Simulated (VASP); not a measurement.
# MgF2 (Fm-3m) in VASP: G0W0 quasiparticle levels with PBE

Aim: the G0W0 quasiparticle levels of MgF2 with PBE.

Program: VASP 6.6.1. These are calculated values, not measurements. Logs are shortened: lines on timing, memory, paths and dates and some standing lists are left out, and cuts for length are marked.

## (1) The cell of the first run

The structure is cubic, space group Fm-3m (No. 225). The conventional cell has a = 4.923 Å, b = 4.923 Å, c = 4.923 Å, α = 90.00°, β = 90.00°, γ = 90.00°. Mg (site symmetry m-3m) has 8 F at 2.13 Å within 2.8 Å. Within 2.8 Å of F (site symmetry -43m) lie 4 Mg at 2.13 Å and 6 F at 2.46 Å.

## (2) G0W0 quasiparticle levels, PBE

POSCAR reads:

```
MgF2
1.0
    0.0000000000      2.4613375094      2.4613375094
    2.4613375094      0.0000000000      2.4613375094
    2.4613375094      2.4613375094      0.0000000000
Mg F
1 2
Direct
    0.0000000000      0.0000000000      0.0000000000
    0.2500000000      0.2500000000      0.2500000000
    0.7500000000      0.7500000000      0.7500000000
```

INCAR.step1 reads:

```
PREC = Accurate
ENCUT = 500
EDIFF = 1E-8
ISMEAR = 0
SIGMA = 0.01
LREAL = F
LASPH = T
NELM = 60
ALGO = Normal
LWAVE = T
LCHARG = F
GGA = PE
```

INCAR.step2 reads:

```
PREC = Accurate
ENCUT = 500
EDIFF = 1E-8
ISMEAR = 0
SIGMA = 0.01
LREAL = F
LASPH = T
NELM = 1
ALGO = Exact
LWAVE = T
LCHARG = F
GGA = PE
NBANDS = 47
LOPTICS = T
ISTART = 1
```

INCAR.step3 reads:

```
PREC = Accurate
ENCUT = 500
EDIFF = 1E-8
ISMEAR = 0
SIGMA = 0.01
LREAL = F
LASPH = T
ALGO = EVGW0
LWAVE = F
LCHARG = F
GGA = PE
NELMGW = 1
NBANDS = 47
ENCUTGW = 150.0
NOMEGA = 96
PRECFOCK = Fast
ISTART = 1
NBANDSGW = 16
OMEGAMAX = 20
```

KPOINTS reads:

```
regular mesh
0
Gamma
  6 6 6
```

Potentials or basis: VASP PAW PBE potentials, release 64 (Mg_GW, F_GW).

Launch:

```bash
cat potpaw_PBE.64/Mg_GW/POTCAR potpaw_PBE.64/F_GW/POTCAR > POTCAR
cp INCAR.step1 INCAR
mpirun -np 1 vasp_std > vasp.out
cp INCAR.step2 INCAR
mpirun -np 1 vasp_std > vasp.out
cp INCAR.step3 INCAR
mpirun -np 1 vasp_std > vasp.out
```

OUTCAR:

```text
PREC = Accurate
   ENCUT = 500
   EDIFF = 1E-8
   ISMEAR = 0
   LREAL = F
   LASPH = T
   GGA = PE
   NELMGW = 1
   ENCUTGW = 150.0
   PRECFOCK = Fast
   ISTART = 1

 ion  position               nearest neighbor table
   1  0.000  0.000  0.000-   3 2.13   3 2.13   3 2.13   2 2.13   3 2.13   2 2.13   2 2.13   2 2.13

   2  0.250  0.250  0.250-   1 2.13   1 2.13   1 2.13   1 2.13
   3  0.750  0.750  0.750-   1 2.13   1 2.13   1 2.13   1 2.13

  LATTYP: Found a face centered cubic cell.
 ALAT       =     4.9226750188

  Lattice vectors:

 A1 = (   0.0000000000,   2.4613375094,   2.4613375094)
 A2 = (   2.4613375094,   0.0000000000,   2.4613375094)
 A3 = (   2.4613375094,   2.4613375094,   0.0000000000)

Analysis of symmetry for initial positions (statically):
=====================================================================
 Subroutine PRICEL returns:
 Original cell was already a primitive cell.

 Routine SETGRP: Setting up the symmetry group for a
 face centered cubic supercell.

 Subroutine GETGRP returns: Found 48 space group operations
 (whereof 48 operations were pure point group operations)
 out of a pool of 48 trial point group operations.

The static configuration has the point symmetry O_h .

Analysis of symmetry for dynamics (positions and initial velocities):
=====================================================================
 Subroutine PRICEL returns:
 Original cell was already a primitive cell.

 Routine SETGRP: Setting up the symmetry group for a
 face centered cubic supercell.

 Subroutine GETGRP returns: Found 48 space group operations
 (whereof 48 operations were pure point group operations)
 out of a pool of 48 trial point group operations.

The dynamic configuration has the point symmetry O_h .

 Subroutine INISYM returns: Found 48 space group operations
 (whereof 48 operations are pure point group operations),
 and found     1 'primitive' translations

----------------------------------------------------------------------------------------

                                     Primitive cell

  volume of cell :      29.8225

  direct lattice vectors                    reciprocal lattice vectors
     0.000000000  2.461337509  2.461337509    -0.203141584  0.203141584  0.203141584
     2.461337509  0.000000000  2.461337509     0.203141584 -0.203141584  0.203141584
     2.461337509  2.461337509  0.000000000     0.203141584  0.203141584 -0.203141584

  length of vectors
     3.480856887  3.480856887  3.480856887     0.351851544  0.351851544  0.351851544

  position of ions in fractional coordinates (direct lattice)
     0.000000000  0.000000000  0.000000000
     0.250000000  0.250000000  0.250000000
     0.750000000  0.750000000  0.750000000

  ion indices of the primitive-cell ions
   primitive index   ion index
                 1           1
                 2           2
                 3           3

----------------------------------------------------------------------------------------

 KPOINTS: regular mesh

Automatic generation of k-mesh.
 Grid dimensions read from file:
 generate k-points for:    6    6    6

 Generating k-lattice:

  Cartesian coordinates                     Fractional coordinates (reciprocal lattice)
    -0.033856931  0.033856931  0.033856931     0.166666667  0.000000000  0.000000000
     0.033856931 -0.033856931  0.033856931     0.000000000  0.166666667  0.000000000
     0.033856931  0.033856931 -0.033856931     0.000000000  0.000000000  0.166666667

  Length of vectors
     0.058641924  0.058641924  0.058641924

  Shift w.r.t. Gamma in fractional coordinates (k-lattice)
     0.000000000  0.000000000  0.000000000

 Subroutine IBZKPT returns following result:
 ===========================================

 Found     16 irreducible k-points:

 Following reciprocal coordinates:
            Coordinates               Weight
  0.000000  0.000000  0.000000      1.000000
  0.166667  0.000000  0.000000      8.000000
  0.333333  0.000000  0.000000      8.000000
  0.500000  0.000000  0.000000      4.000000
  0.166667  0.166667  0.000000      6.000000
  0.333333  0.166667  0.000000     24.000000
[... 8 lines left out ...]
 -0.333333  0.333333  0.166667     24.000000
 -0.333333  0.500000  0.166667     12.000000
   k-points           NKPTS =     16   k-points in BZ     NKDIM =    216   number of bands    NBANDS=     47
   number of dos      NEDOS =    301   number of ions     NIONS =      3
   total plane-waves  NPLWV =  21952
   dimension x,y,z NGX =    28 NGY =   28 NGZ =   28
   dimension x,y,z NGXF=    56 NGYF=   56 NGZF=   56
   ions per type =               1   2
   NGX,Y,Z   is equivalent  to a cutoff of  13.37, 13.37, 13.37 a.u.
   NGXF,Y,Z  is equivalent  to a cutoff of  26.75, 26.75, 26.75 a.u.
 SYSTEM =  unknown system
   PREC   = accura    normal or accurate (medium, high low for compatibility)
   ISTART =      1    job   : 0-new  1-cont  2-samecut
   ICHARG =      0    charge: 1-file 2-atom 10-const
   ISPIN  =      1    spin polarized calculation?
   LNONCOLLINEAR =      F non collinear calculations
   LSORBIT =      F    spin-orbit coupling
   LASPH  =      T    aspherical Exc in radial PAW
   ENCUT  =  500.0 eV  36.75 Ry    6.06 a.u.   6.35  6.35  6.35*2*pi/ulx,y,z
   NELM   =     60;   NELMIN=  2; NELMDL=  0     # of ELM steps
   EDIFF  = 0.1E-07   stopping-criterion for ELM
   LREAL  =      F    real-space projection
   EDIFFG = 0.1E-06   stopping-criterion for IOM
   NSW    =      0    number of steps for IOM
   IBRION =     -1    ionic relax: 0-MD 1-quasi-New 2-CG
   NFREE  =      0    steps in history (QN), initial steepest desc. (CG)
   ISIF   =      0    stress and relaxation
   ISYM   =      3    0-nonsym 1-usesym 2-fastsym
   POTIM  = 0.5000    time-step for ionic-motion
   TEBEG  =    0.0;   TEEND  =   0.0 temperature during run
   PSTRESS=    0.0 pullay stress
   NELECT =      16.0000    total number of electrons
   NUPDOWN=      -1.0000    fix difference up-down
   EMIN   =  10.00;   EMAX   =-10.00  energy-range for DOS
   EFERMI =   0.00;   METHOD = LEGACY
   ISMEAR =     0;   SIGMA  =   0.01  broadening in eV -4-tet -1-fermi 0-gaus
   EFERMI_NEDOS =   21; number of points for ismear=-14 and -15
   IALGO  =     38    algorithm
   IMIX   =      4    mixing-type and parameters
     AMIX     =   0.40;   BMIX     =  1.00
     AMIX_MAG =   1.60;   BMIX_MAG =  1.00
  volume/ion in A,a.u.               =       9.94        67.08
  Fermi-wavevector in a.u.,A,eV,Ry     =   1.330251  2.513810 24.076437  1.769568
  Thomas-Fermi vector in A             =   2.459352
   LORBIT       =      0    0 simple, 1 ext, 2 COOP (PROOUT), +10 PAW based schemes
   GGA     = PE    functional components
   LHFCALC =     T    Hartree Fock is set to
   PRECFOCK=fast      Normal, Fast or Accurate (Low or Medium for compatibility)
   ENCUT4O =  -1.0   cutoff for four orbital integrals eV
   NKREDX  =     1    reduce k-point grid by
   NKREDY  =     1    reduce k-point grid by
   NKREDZ  =     1    reduce k-point grid by
   AEXX    =    1.0000 exact exchange contribution
   HFSCREEN=    0.0000 screening length (either q_TF or 0.3 A-1)
   HFSCREENC=   0.0000 screening length for correlation (either q_TF or 0.3 A-1)
   ENCUTFOCK=  -1.0 apply spherical cutoff to Coloumb kernel
   IVDW    =     0    specifies the selected vdW correction
   LEPSILON=     F    determine dielectric tensor
   LRPA    =     F    only Hartree local field effects (RPA)
   LRPAFORCE           =     F    calculate RPA forces
   ENCUTGW             = 150.0    cutoff for response function in eV
   ENCUTGWSOFT         = 120.0    soft cutoff for Coulomb kernel in GW response function in eV
   ENCUTLF             =  -1.0    cutoff for local field effects
   NELMGW              =     1    number of iterations in solving QP/BSE equation
   NELMHF              =     1    number of iterations in the inner HF iteration
   NKREDLFX            =     1    NKREDLFY  =   1   NKREDLFZ  =   1
 non-spin polarized calculation
 Gauss-broadening in eV      SIGMA  =   0.01
  energy-cutoff  :      500.00
  volume of cell :       29.82
 maximum number of plane-waves:       769
 NGX is ok and might be reduce to    28
  NGX = 16; NGY = 16; NGZ = 16
   NGX = 13   NGY = 13   NGZ = 13
 maximum number of plane-waves:       137

 QP shifts <psi_nk| G(iteration)W_0 |psi_nk>: iteration 1
 for sc-GW calculations column KS-energies equals QP-energies in previous step
 and V_xc(KS)=  KS-energies - (<T + V_ion + V_H > + <T+V_H+V_ion>^1  + <V_x>^1)

 k-point   1 :       0.0000    0.0000    0.0000
  band No.  KS-energies  QP-energies   sigma(KS)   V_xc(KS)     V^pw_x(r,r')   Z            occupation Imag(sigma)

      1     -20.6680     -24.8671     -27.4840     -21.8843     -36.1591       0.7499       2.0000       1.0484
      2     -18.6919     -22.6797     -29.2255     -23.8861     -37.9385       0.7469       2.0000       0.9445
      3      -1.9381      -4.5381     -24.1146     -20.8733     -29.1471       0.8022       2.0000       0.0717
      4      -1.9381      -4.5381     -24.1146     -20.8733     -29.1471       0.8022       2.0000       0.0717
      5      -1.9381      -4.5381     -24.1146     -20.8733     -29.1471       0.8022       2.0000       0.0717
      6       0.1182      -2.1487     -25.6536     -22.8686     -30.6177       0.8140       2.0000       0.0655
[... 8 lines left out ...]
     15      22.5105      23.8285      -4.8188      -6.3986      -0.9566       0.8343       0.0000      -0.1716
     16      25.5012      28.6144     -10.2065     -13.9570      -6.1771       0.8301       0.0000      -0.2037

 k-point   2 :       0.1667    0.0000    0.0000
  band No.  KS-energies  QP-energies   sigma(KS)   V_xc(KS)     V^pw_x(r,r')   Z            occupation Imag(sigma)

      1     -20.5231     -24.8225     -27.6030     -22.0249     -36.2837       0.7708       2.0000       1.0683
      2     -18.8210     -22.7759     -29.1039     -23.7604     -37.8268       0.7402       2.0000       0.9498
      3      -1.9422      -4.5489     -23.9738     -20.7277     -28.9660       0.8030       2.0000       0.0715
      4      -1.8506      -4.4402     -24.1332     -20.9090     -29.1533       0.8032       2.0000       0.0714
      5      -1.8506      -4.4402     -24.1332     -20.9090     -29.1533       0.8032       2.0000       0.0714
      6      -0.3767      -2.7206     -24.6545     -21.7743     -29.4426       0.8138       2.0000       0.0656
[... 8 lines left out ...]
     15      23.6602      25.4365      -6.0330      -8.1333      -2.1041       0.8458       0.0000      -0.2238
     16      25.2009      27.9692      -8.8561     -12.1262      -4.8695       0.8466       0.0000      -0.2431

 k-point   3 :       0.3333    0.0000    0.0000
  band No.  KS-energies  QP-energies   sigma(KS)   V_xc(KS)     V^pw_x(r,r')   Z            occupation Imag(sigma)

      1     -20.1440     -24.5314     -27.9107     -22.4093     -36.6255       0.7975       2.0000       1.0876
      2     -19.1632     -23.1873     -28.7733     -23.4118     -37.5175       0.7506       2.0000       0.9841
      3      -1.9246      -4.5417     -23.5827     -20.3316     -28.4556       0.8050       2.0000       0.0703
      4      -1.5778      -4.1341     -24.2293     -21.0538     -29.2177       0.8050       2.0000       0.0706
      5      -1.5778      -4.1341     -24.2293     -21.0538     -29.2177       0.8050       2.0000       0.0706
      6      -1.2176      -3.7122     -23.5849     -20.5151     -28.2710       0.8126       2.0000       0.0662
[... 234 lines left out ...]
      1     -19.6040     -23.8503     -28.4092     -22.9930     -37.1542       0.7840       2.0000       1.0492
      2     -19.5954     -23.8448     -28.4198     -23.0026     -37.1643       0.7844       2.0000       1.0486
      3      -3.1069      -5.8590     -22.3847     -18.9375     -27.2206       0.7983       2.0000       0.0771
      4      -3.0146      -5.7992     -22.4357     -18.9562     -27.2695       0.8003       2.0000       0.0778
      5      -1.2622      -3.7808     -24.2560     -21.1385     -29.1712       0.8079       2.0000       0.0692
      6      -1.2436      -3.7624     -24.2743     -21.1578     -29.1899       0.8082       2.0000       0.0692
[... 8 lines left out ...]
     15      24.2453      26.8836      -7.6400     -10.7234      -3.9560       0.8557       0.0000      -0.1286
     16      24.3426      27.0577      -8.0809     -11.2646      -4.3882       0.8528       0.0000      -0.1298

 k-point  16 :      -0.3333    0.5000    0.1667
  band No.  KS-energies  QP-energies   sigma(KS)   V_xc(KS)     V^pw_x(r,r')   Z            occupation Imag(sigma)

      1     -19.7335     -24.0627     -28.3307     -22.8816     -37.0626       0.7945       2.0000       1.0647
      2     -19.4324     -23.6429     -28.5779     -23.1799     -37.3227       0.7800       2.0000       1.0337
      3      -3.6112      -6.4323     -21.8282     -18.2766     -26.6397       0.7943       2.0000       0.0818
      4      -2.9951      -5.7618     -22.6383     -19.1767     -27.5217       0.7993       2.0000       0.0777
      5      -1.9691      -4.5971     -23.6985     -20.4316     -28.6266       0.8044       2.0000       0.0716
      6      -0.4400      -2.8208     -25.0403     -22.1051     -29.9788       0.8111       2.0000       0.0683
[... 8 lines left out ...]
     15      22.6210      25.2840      -8.2891     -11.3980      -4.6491       0.8566       0.0000      -0.1120
     16      24.8036      27.4506      -7.6961     -10.7701      -4.1005       0.8611       0.0000      -0.1101
```

Wall time 5.7 min (1 thread of Intel Xeon Platinum 8259CL at 2.50GHz (Skylake/Cascade Lake), shared host); peak memory 0.37 GiB.

Results:

| Quantity | Value |
| --- | --- |
| Quasiparticle gap | 10.33 eV |
| Least direct quasiparticle gap | 11.12 eV |
| Band gap of the starting levels on the mesh | 6.46 eV |
| Least direct gap of the starting levels on the mesh | 7.14 eV |

Caveat: the k points lie up to 0.37 Å⁻¹ apart; bands, screening cutoff and mesh are small and nothing is extrapolated, so the quasiparticle values aren't converged; the structure was generated, so it needn't be the stable form of MgF2.
